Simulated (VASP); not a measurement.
# V (Im-3m) in VASP: further runs

The runs below take V through single point, with PBE.

Program: VASP 6.6.1. These are calculated values, not measurements. Logs are shortened: lines on timing, memory, paths and dates and some standing lists are left out, and cuts for length are marked.

## 1. The cell of the first run

It takes space group Im-3m (No. 229, cubic). The conventional cell has a = 2.997 Å, b = 2.997 Å, c = 2.997 Å, α = 90.00°, β = 90.00°, γ = 90.00°. Within 3.4 Å of V (site symmetry m-3m) lie 14 V at 2.60 to 3.00 Å.

## 2. Single point, PBE, collinear spin, ferromagnetic start

The input, INCAR:

```
SYSTEM = V
PREC = Accurate ; ENCUT = 520
EDIFF = 1E-6 ; ISMEAR = 0
SIGMA = 0.05 ; LREAL = .False.
LASPH = .True. ; NELM = 150
ALGO = Normal ; ISIF = 2
LWAVE = .False. ; LCHARG = .False.
ISPIN = 2 ; MAGMOM = 0.5
LORBIT = 11 ; LMAXMIX = 4
GGA = PE ; NBANDS = 16
```

The input, KPOINTS:

```
regular mesh
0
Gamma
  20 20 20
  0 0 0
```

The input, POSCAR:

```
V
1.0
   -1.4983961038      1.4983961038      1.4983961038
    1.4983961038     -1.4983961038      1.4983961038
    1.4983961038      1.4983961038     -1.4983961038
V
1
Direct
    0.0000000000      0.0000000000      0.0000000000
```

Potentials or basis: VASP PAW PBE potentials, release 64 (V_sv).

Started as:

```
cat potpaw_PBE.64/V_sv/POTCAR > POTCAR
mpirun -np 1 vasp_std > vasp.out
```

OUTCAR:

```text
SYSTEM = V
   PREC = Accurate
   ENCUT = 520
   EDIFF = 1E-6
   ISMEAR = 0
   LREAL = .False.
   LASPH = .True.
   NELM = 150
   ISIF = 2
   ISPIN = 2
   LORBIT = 11
   GGA = PE

 ion  position               nearest neighbor table
   1  0.000  0.000  0.000-

  LATTYP: Found a body centered cubic cell.
 ALAT       =     2.9967922076

  Lattice vectors:

 A1 = (  -1.4983961038,   1.4983961038,   1.4983961038)
 A2 = (   1.4983961038,  -1.4983961038,   1.4983961038)
 A3 = (   1.4983961038,   1.4983961038,  -1.4983961038)

Analysis of symmetry for initial positions (statically):
=====================================================================
 Subroutine PRICEL returns:
 Original cell was already a primitive cell.

 Routine SETGRP: Setting up the symmetry group for a
 body centered cubic supercell.

 Subroutine GETGRP returns: Found 48 space group operations
 (whereof 48 operations were pure point group operations)
 out of a pool of 48 trial point group operations.

The static configuration has the point symmetry O_h .

Analysis of symmetry for dynamics (positions and initial velocities):
=====================================================================
 Subroutine PRICEL returns:
 Original cell was already a primitive cell.

 Routine SETGRP: Setting up the symmetry group for a
 body centered cubic supercell.

 Subroutine GETGRP returns: Found 48 space group operations
 (whereof 48 operations were pure point group operations)
 out of a pool of 48 trial point group operations.

The dynamic configuration has the point symmetry O_h .

Analysis of structural, dynamic, and magnetic symmetry:
=====================================================================
 Subroutine PRICEL returns:
 Original cell was already a primitive cell.

 Routine SETGRP: Setting up the symmetry group for a
 body centered cubic supercell.

 Subroutine GETGRP returns: Found 48 space group operations
 (whereof 48 operations were pure point group operations)
 out of a pool of 48 trial point group operations.

The overall configuration has the point symmetry O_h .

 Subroutine INISYM returns: Found 48 space group operations
 (whereof 48 operations are pure point group operations),
 and found     1 'primitive' translations

----------------------------------------------------------------------------------------

                                     Primitive cell

  volume of cell :      13.4567

  direct lattice vectors                    reciprocal lattice vectors
    -1.498396104  1.498396104  1.498396104     0.000000000  0.333690136  0.333690136
     1.498396104 -1.498396104  1.498396104     0.333690136  0.000000000  0.333690136
     1.498396104  1.498396104 -1.498396104     0.333690136  0.333690136  0.000000000

  length of vectors
     2.595298182  2.595298182  2.595298182     0.471909116  0.471909116  0.471909116

  position of ions in fractional coordinates (direct lattice)
     0.000000000  0.000000000  0.000000000

  ion indices of the primitive-cell ions
   primitive index   ion index
                 1           1

----------------------------------------------------------------------------------------

 KPOINTS: regular mesh

Automatic generation of k-mesh.
 Grid dimensions read from file:
 generate k-points for:   20   20   20

 Generating k-lattice:

  Cartesian coordinates                     Fractional coordinates (reciprocal lattice)
     0.000000000  0.016684507  0.016684507     0.050000000  0.000000000  0.000000000
     0.016684507  0.000000000  0.016684507     0.000000000  0.050000000  0.000000000
     0.016684507  0.016684507  0.000000000     0.000000000  0.000000000  0.050000000

  Length of vectors
     0.023595456  0.023595456  0.023595456

  Shift w.r.t. Gamma in fractional coordinates (k-lattice)
     0.000000000  0.000000000  0.000000000

 Subroutine IBZKPT returns following result:
 ===========================================

 Found    256 irreducible k-points:

 Following reciprocal coordinates:
            Coordinates               Weight
  0.000000  0.000000  0.000000      1.000000
  0.050000  0.000000  0.000000     12.000000
  0.100000  0.000000  0.000000     12.000000
  0.150000  0.000000  0.000000     12.000000
  0.200000  0.000000  0.000000     12.000000
  0.250000  0.000000  0.000000     12.000000
[... 16 lines left out ...]
  0.200000  0.100000 -0.000000     48.000000
  0.250000  0.100000 -0.000000     48.000000
 [... further k-points ...]
   k-points           NKPTS =    256   k-points in BZ     NKDIM =    256   number of bands    NBANDS=     16
   number of dos      NEDOS =    301   number of ions     NIONS =      1
   total plane-waves  NPLWV =   8000
   dimension x,y,z NGX =    20 NGY =   20 NGZ =   20
   dimension x,y,z NGXF=    40 NGYF=   40 NGZF=   40
   ions per type =               1
   NGX,Y,Z   is equivalent  to a cutoff of  12.81, 12.81, 12.81 a.u.
   NGXF,Y,Z  is equivalent  to a cutoff of  25.62, 25.62, 25.62 a.u.
 SYSTEM =  V
   PREC   = accura    normal or accurate (medium, high low for compatibility)
   ISTART =      0    job   : 0-new  1-cont  2-samecut
   ICHARG =      2    charge: 1-file 2-atom 10-const
   ISPIN  =      2    spin polarized calculation?
   LNONCOLLINEAR =      F non collinear calculations
   LSORBIT =      F    spin-orbit coupling
   LASPH  =      T    aspherical Exc in radial PAW
   ENCUT  =  520.0 eV  38.22 Ry    6.18 a.u.   4.83  4.83  4.83*2*pi/ulx,y,z
   NELM   =    150;   NELMIN=  2; NELMDL= -5     # of ELM steps
   EDIFF  = 0.1E-05   stopping-criterion for ELM
   LREAL  =      F    real-space projection
   EDIFFG = 0.1E-04   stopping-criterion for IOM
   NSW    =      0    number of steps for IOM
   IBRION =     -1    ionic relax: 0-MD 1-quasi-New 2-CG
   NFREE  =      0    steps in history (QN), initial steepest desc. (CG)
   ISIF   =      2    stress and relaxation
   ISYM   =      2    0-nonsym 1-usesym 2-fastsym
   POTIM  = 0.5000    time-step for ionic-motion
   TEBEG  =    0.0;   TEEND  =   0.0 temperature during run
   PSTRESS=    0.0 pullay stress
   NELECT =      13.0000    total number of electrons
   NUPDOWN=      -1.0000    fix difference up-down
   EMIN   =  10.00;   EMAX   =-10.00  energy-range for DOS
   EFERMI =   0.00;   METHOD = LEGACY
   ISMEAR =     0;   SIGMA  =   0.05  broadening in eV -4-tet -1-fermi 0-gaus
   EFERMI_NEDOS =   21; number of points for ismear=-14 and -15
   IALGO  =     38    algorithm
   IMIX   =      4    mixing-type and parameters
     AMIX     =   0.40;   BMIX     =  1.00
     AMIX_MAG =   1.60;   BMIX_MAG =  1.00
  volume/ion in A,a.u.               =      13.46        90.81
  Fermi-wavevector in a.u.,A,eV,Ry     =   1.618363  3.058263 35.635009  2.619099
  Thomas-Fermi vector in A             =   2.712638
   LORBIT       =     11    0 simple, 1 ext, 2 COOP (PROOUT), +10 PAW based schemes
   GGA     = PE    functional components
   LHFCALC =     F    Hartree Fock is set to
   AEXX    =    0.0000 exact exchange contribution
   IVDW    =     0    specifies the selected vdW correction
   LEPSILON=     F    determine dielectric tensor
   LRPA    =     F    only Hartree local field effects (RPA)
 spin polarized calculation
 Gauss-broadening in eV      SIGMA  =   0.05
  energy-cutoff  :      520.00
  volume of cell :       13.46
 maximum number of plane-waves:       374
   NGX =  9   NGY =  9   NGZ =  9

 number of electron      12.9999990 magnetization       0.0010995

 Free energy of the ion-electron system (eV)
  ---------------------------------------------------
  ext. energy  EPLUGINS =         0.00000000
  ---------------------------------------------------
  free energy    TOTEN  =        -8.99333404 eV

  energy without entropy =       -8.99081360  energy(sigma->0) =       -8.99207382

 E-fermi :   9.7088     XC(G=0): -12.9105

 val. band max:        9.7086321747   @ k =   0.3000   0.0500   0.0500
 cond. band min:       9.7093695944   @ k =   0.3000   0.0500   0.0000
 fundamental gap:      0.0007374197
 Fermi energy:         9.7088429819

 spin component 1

 k-point     1 :       0.0000    0.0000    0.0000
  band No.  band energies     occupation
      1     -54.0053      1.00000
      2     -27.3042      1.00000
      3     -27.3042      1.00000
      4     -27.3042      1.00000
      5       3.1299      1.00000
      6      10.1272      0.00000
[... 8 lines left out ...]
     15      37.2674      0.00000
     16      41.5358      0.00000

 k-point     2 :       0.0500    0.0000    0.0000
  band No.  band energies     occupation
      1     -54.0005      1.00000
      2     -27.3273      1.00000
      3     -27.3112      1.00000
      4     -27.3044      1.00000
      5       3.2314      1.00000
      6      10.0838      0.00000
[... 8 lines left out ...]
     15      37.4620      0.00000
     16      40.2673      0.00000
[... 387 lines left out ...]
      5       5.5270      1.00000
      6       9.2920      1.00000
[... 8 lines left out ...]
     15      36.5957      0.00000
     16      38.2944      0.00000

 k-point    24 :       0.2500    0.1000   -0.0000
  band No.  band energies     occupation
      1     -53.8681      1.00000
      2     -27.9120      1.00000
      3     -27.4995      1.00000
      4     -27.3388      1.00000
      5       6.1403      1.00000
      6       9.0641      1.00000
[... 8 lines left out ...]
     15      37.1516      0.00000
     16      38.1593      0.00000

 [... further k-points ...]

 spin component 2

 k-point     1 :       0.0000    0.0000    0.0000
  band No.  band energies     occupation
      1     -54.0043      1.00000
      2     -27.3032      1.00000
      3     -27.3032      1.00000
      4     -27.3032      1.00000
      5       3.1307      1.00000
      6      10.1282      0.00000
[... 8 lines left out ...]
     15      37.2679      0.00000
     16      41.5371      0.00000

 k-point     2 :       0.0500    0.0000    0.0000
  band No.  band energies     occupation
      1     -53.9995      1.00000
      2     -27.3263      1.00000
      3     -27.3102      1.00000
      4     -27.3033      1.00000
      5       3.2322      1.00000
      6      10.0848      0.00000
[... 8 lines left out ...]
     15      37.4625      0.00000
     16      40.2686      0.00000
[... 387 lines left out ...]
      5       5.5278      1.00000
      6       9.2929      1.00000
[... 8 lines left out ...]
     15      36.5963      0.00000
     16      38.2953      0.00000

 k-point    24 :       0.2500    0.1000   -0.0000
  band No.  band energies     occupation
      1     -53.8671      1.00000
      2     -27.9110      1.00000
      3     -27.4985      1.00000
      4     -27.3378      1.00000
      5       6.1411      1.00000
      6       9.0650      1.00000
[... 8 lines left out ...]
     15      37.1524      0.00000
     16      38.1601      0.00000

 [... further k-points ...]
[... 5 lines left out ...]
  --------------------------------------------------------------------------------------
  -------------------------------------------------------------------------------------
  Total        0.0192540      0.0192540      0.0192540     -0.0000000      0.0000000     -0.0000000
  in kB        2.2924081      2.2924081      2.2924081     -0.0000000      0.0000000     -0.0000000
  external PRESSURE =       2.2924081 kB  Pullay stress =       0.0000000 kB

 VOLUME and BASIS-vectors are now :
 -----------------------------------------------------------------------------
  energy-cutoff  :      520.00
  volume of cell :       13.46
      direct lattice vectors                 reciprocal lattice vectors
    -1.498396104  1.498396104  1.498396104     0.000000000  0.333690136  0.333690136
     1.498396104 -1.498396104  1.498396104     0.333690136  0.000000000  0.333690136
     1.498396104  1.498396104 -1.498396104     0.333690136  0.333690136  0.000000000

 POSITION                                       TOTAL-FORCE (eV/Angst)
 -----------------------------------------------------------------------------------
      0.00000      0.00000      0.00000        -0.000000      0.000000      0.000000
 -----------------------------------------------------------------------------------
    total drift:                                0.000000      0.000000      0.000000

  FREE ENERGIE OF THE ION-ELECTRON SYSTEM (eV)
  ---------------------------------------------------
  free  energy   TOTEN  =        -8.9933340383 eV

  energy  without entropy=       -8.9908135995  energy(sigma->0) =       -8.99207382

 total charge

# of ion       s       p       d       tot
------------------------------------------
    1        2.342   6.223   3.088  11.652

 magnetization (x)

# of ion       s       p       d       tot
------------------------------------------
    1        0.000   0.000   0.001   0.001
```

Wall time 37 s (1 thread of Intel Xeon 6975P-C (Granite Rapids), shared host); peak memory 0.19 GiB.

What came out:

```
Free energy                                           : -8.9933 eV
Pressure                                              : 0.2 GPa
Net moment                                            : 0.00 μB per cell
Valence electrons inside the program's atomic spheres : V 11.65
```

## 3. Single point, PBE, collinear spin, ferromagnetic start

This run uses another cell than the first one, of 13.77 Å³/atom.

The input, INCAR:

```
SYSTEM = V
PREC     = Accurate       ! precision mode
ENCUT    = 520            ! plane-wave cutoff, eV
EDIFF    = 1E-6           ! SCF threshold, eV
ISMEAR   = 0              ! smearing method
SIGMA    = 0.05           ! smearing width, eV
LREAL    = .FALSE.        ! projectors in reciprocal space
LASPH    = .TRUE.         ! aspherical terms in the spheres
NELM     = 150            ! most SCF steps
ALGO     = Normal         ! electronic algorithm
ISIF     = 2              ! what is computed and relaxed
LWAVE    = .FALSE.        ! write WAVECAR
LCHARG   = .FALSE.        ! write CHGCAR
ISPIN    = 2              ! spin polarisation
MAGMOM   = 1              ! initial moments
LORBIT   = 11             ! projections on sites
LMAXMIX  = 4              ! l up to which the mixer works
GGA      = PE             ! functional
NBANDS   = 16             ! bands
```

The input, KPOINTS:

```
regular mesh
0
G
  20 20 20
  0 0 0
```

The input, POSCAR:

```
V
1.0
   -1.5100000000      1.5100000000      1.5100000000
    1.5100000000     -1.5100000000      1.5100000000
    1.5100000000      1.5100000000     -1.5100000000
V
1
Direct
    0.0000000000      0.0000000000      0.0000000000
```

Potentials or basis: VASP PAW PBE potentials, release 64 (V_sv).

Started as:

```
cat potpaw_PBE.64/V_sv/POTCAR > POTCAR
mpirun -np 1 vasp_std > vasp.out
```

It took 36 s on 1 thread of Intel Xeon 6975P-C (Granite Rapids), shared host; peak memory 0.19 GiB.

Results (log left out):

- Free energy: -8.9898 eV
- Pressure: -3.8 GPa
- Net moment: 0.00 μB per cell
- Valence electrons inside the program's atomic spheres: V 11.61

Levels at points of the mesh, in eV from the Fermi level:
Spin up:
| k point | band 3 | band 4 | band 5 | band 6 | band 7 | band 8 | band 9 | band 10 | band 11 | band 12 |
| --- | --- | --- | --- | --- | --- | --- | --- | --- | --- | --- |
| (0.00, 0.00, 0.00) | -37.08 | -37.08 | -6.53 | 0.41 | 0.41 | 0.41 | 2.37 | 2.37 | 20.32 | 20.32 |
| (0.50, 0.00, 0.00) | -37.34 | -37.08 | -3.09 | -1.08 | 1.57 | 2.36 | 2.71 | 4.00 | 9.90 | 15.73 |
| (0.50, 0.50, 0.50) | -37.65 | -37.65 | -2.88 | -2.88 | 3.62 | 3.62 | 3.62 | 10.01 | 10.01 | 10.01 |
Spin down:
| k point | band 3 | band 4 | band 5 | band 6 | band 7 | band 8 | band 9 | band 10 | band 11 | band 12 |
| --- | --- | --- | --- | --- | --- | --- | --- | --- | --- | --- |
| (0.00, 0.00, 0.00) | -37.08 | -37.08 | -6.53 | 0.41 | 0.41 | 0.41 | 2.37 | 2.37 | 20.32 | 20.32 |
| (0.50, 0.00, 0.00) | -37.34 | -37.08 | -3.09 | -1.08 | 1.57 | 2.36 | 2.71 | 4.00 | 9.90 | 15.73 |
| (0.50, 0.50, 0.50) | -37.65 | -37.65 | -2.88 | -2.88 | 3.62 | 3.62 | 3.62 | 10.01 | 10.01 | 10.01 |

Caveat: the cell stands under tension; the moments typed at the start vanished in this run.
